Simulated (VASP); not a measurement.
A run of VASP 6.6.1:

INCAR

```
SYSTEM = CSO
PREC = Accurate
ENCUT = 600
EDIFF = 1E-6
ISMEAR = 0
SIGMA = 0.01
LREAL = .FALSE.
LASPH = .TRUE.
NELM = 120
ALGO = Normal
ISIF = 2
LWAVE = .FALSE.
LCHARG = .FALSE.
GGA = PS
NBANDS = 15
GGA_COMPAT = .FALSE.
```

KPOINTS

```
Automatic mesh
0
G
  4 4 4
  0 0 0
```

Contents of POSCAR:

```
CSO
1.0
    2.7152581338     -3.3394774545     -0.0222391076
    2.7152581338      3.3394774545     -0.0222391076
   -1.0074087942      0.0000000000      4.0640897545
C S O
1 1 1
Direct
    0.5808002948      0.5808002948      0.2496567627
    0.3179983794      0.3179983794      0.9909688439
    0.7770123258      0.7770123258      0.4426533934
```

Potentials or basis: VASP PAW PBE potentials, release 64 (C, S, O).

Command:

```console
$ cat potpaw_PBE.64/C/POTCAR potpaw_PBE.64/S/POTCAR potpaw_PBE.64/O/POTCAR > POTCAR
$ mpirun -np 1 vasp_std > vasp.out
```

Hardware: 1 thread of Intel Xeon 8481C (shared host).

Q: Estimate the wall time of this run.

A: Run time: 27 s on 1 thread of Intel Xeon 8481C, on a shared host, peak memory 0.22 GiB. Counts: scf iterations 14, k points 24.
